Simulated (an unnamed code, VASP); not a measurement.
## AlCo in VASP and in the unnamed code

The input POSCAR:

```
AlCo
1.0
    2.8565048754      0.0000000000      0.0000000000
    0.0000000000      2.8565048754      0.0000000000
    0.0000000000      0.0000000000      2.8565048754
Co Al
1 1
Direct
    0.5000000000      0.5000000000      0.5000000000
    0.0000000000      0.0000000000      0.0000000000
```

INCAR.step1

```
SYSTEM = AlCo
PREC = Accurate
ENCUT = 520
EDIFF = 1E-5
ISMEAR = -1
SIGMA = 0.05
LREAL = .FALSE.
LASPH = .TRUE.
NELM = 150
ALGO = Normal
ISIF = 2
LWAVE = .TRUE.
ISPIN = 2
MAGMOM = 2 0
LORBIT = 11
LMAXMIX = 4
GGA = PE
NBANDS = 17
```

File INCAR.step2:

```
SYSTEM = AlCo
PREC = Accurate
ENCUT = 520
EDIFF = 1E-6
ISMEAR = -1
SIGMA = 0.05
LREAL = .FALSE.
LASPH = .TRUE.
NELM = 150
ALGO = Normal
ISIF = 2
LWAVE = .FALSE.
LCHARG = .TRUE.
ISPIN = 2
MAGMOM = 2 0
LORBIT = 11
LMAXMIX = 4
GGA = PE
LHFCALC = .TRUE.
HFSCREEN = 0.2079
PRECFOCK = Normal
LELF = .TRUE.
LVHAR = .TRUE.
ISTART = 1
NBANDS = 17
```

File KPOINTS:

```
Automatic mesh
0
G
  6 6 6
  0 0 0
```

input

```
crystal:
  lattice:
    - [2.8565048754, 0.0, 0.0]
    - [0.0, 2.8565048754, 0.0]
    - [0.0, 0.0, 2.8565048754]
  atoms:
    - { symbol: Co, position: [0.5, 0.5, 0.5], spin: 2.0 }
    - { symbol: Al, position: [0.0, 0.0, 0.0] }
hamiltonian:
  xc: hse06
  pseudopotentials: { kind: paw }
magnetization:
  spin_polarized: true
kpoints:
  mp_grid: { grid: [6, 6, 6] }
scf:
  occupations: { method: fermi_dirac, width: 0.05 }
output:
  forces: true
  stress: true
  eigenvalues: true
  write_density: true
  write_potential: true
  elf: true
  volumetric_format: npy
```

Alike in both runs: task single point; functional HSE06; k mesh 6 × 6 × 6; occupations fermi-dirac, width 0.05 eV; collinear spin.

|  | VASP | unnamed code |
| --- | --- | --- |
| version | VASP 6.6.1 | unnamed code |
| potentials or method | VASP PAW PBE potentials, release 64 (Co, Al) | unnamed-code PAW |
| plane-wave cutoff (eV) | 520 | 420 |
| valence electrons in the cell | 12 | 20 |

```csv
,VASP,unnamed code,unnamed code less VASP
gap on the k mesh at the Fermi level (eV),none,none,-
pressure (GPa),-3.6,-3.7,-0.08
net moment per atom (μB),0.25,0.25,0.000
size of the moment on the site where the two differ most (μB),0.74,0.79,+0.056
```

Site moments also hang on the region over which each program counts them. A gap of «none» marks a metal or a gap that the smearing closes. The functional is the same, so the differences come from potentials, cutoffs and numerics. VASP's potentials hold 12 valence electrons a cell and the unnamed code's 20, so a difference there can come from the potentials and not from the codes.

The k mesh is coarse, so the values compare programs but aren't converged. Noted on the unnamed code's run: the magnetic or orbital state may not be the lowest.

How long it took:

- unnamed code: 33 s of wall time on 1 NVIDIA H100 GPU, with 2 threads of an AMD EPYC 7R13 (Zen 3).

Each time is that of a single run on a shared host, so it is rough. A run may also have computed things that aren't shown. The unnamed code was a development build. These times show the scale of the cost.
